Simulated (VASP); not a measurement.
A run of VASP 6.6.1 is set up as follows.

Contents of INCAR:

```
ALGO     = Normal         # electronic algorithm
EDIFF    = 1E-6           # SCF threshold, eV
ENCUT    = 500            # plane-wave cutoff, eV
GGA      = PS             # functional
GGA_COMPAT= F            
ISIF     = 2              # what is computed and relaxed
ISMEAR   = 0              # smearing method
ISPIN    = 2              # spin polarisation
LASPH    = T              # aspherical terms in the spheres
LCHARG   = F              # write CHGCAR
LMAXMIX  = 4              # l up to which the mixer works
LORBIT   = 11             # projections on sites
LREAL    = F              # projectors in reciprocal space
LWAVE    = F              # write WAVECAR
MAGMOM   = 0 0 0 0 2 2    # initial moments
NBANDS   = 39             # bands
NELM     = 200            # most SCF steps
NUPDOWN  = 4.0            # fixed moment
PREC     = Accurate       # precision mode
SIGMA    = 0.05           # smearing width, eV
```

File KPOINTS:

```
k-points
0
Gamma
  7 7 2
```

File POSCAR:

```
Te2Mo
1.0
    3.5181997400      0.0000000000      0.0000000000
   -1.7590998700      3.0468503500      0.0000000000
    0.0000000000      0.0000000000     13.9735999500
Te Mo
4 2
Direct
    0.3333333333      0.6666666667      0.6210000000
    0.6666666667      0.3333333333      0.1210000000
    0.3333333333      0.6666666667      0.8790000000
    0.6666666667      0.3333333333      0.3790000000
    0.3333333333      0.6666666667      0.2500000000
    0.6666666667      0.3333333333      0.7500000000
```

Potentials or basis: VASP PAW PBE potentials, release 64 (Te, Mo_sv).

The run is started by

```sh
$ cat potpaw_PBE.64/Te/POTCAR potpaw_PBE.64/Mo_sv/POTCAR > POTCAR
$ mpirun -np 1 vasp_std > vasp.out
```

Question: Predict the largest force.

Answer: 0.512 eV/Å.

Question: Estimate the pressure.

Answer: 4.1 GPa.

Stress tensor (GPa, compression positive):
```
4.70 0.00 0.00
0.00 4.70 0.00
0.00 0.00 2.92
```

Caveat: the cell stands under pressure; the PAW data sets were made with another functional, which shifts forces and pressure a little; this functional lacks dispersion, which binds layers or chains, so the pressure and a relaxed spacing across them are unreliable; the total moment is fixed, so each spin has its own Fermi level and the state may be an excited one.

The PBEsol single point behind this (6 atoms in its input) took 3.1 min of wall time on one MPI rank of virtual AMD Turin. The host was shared, so the time is rough.
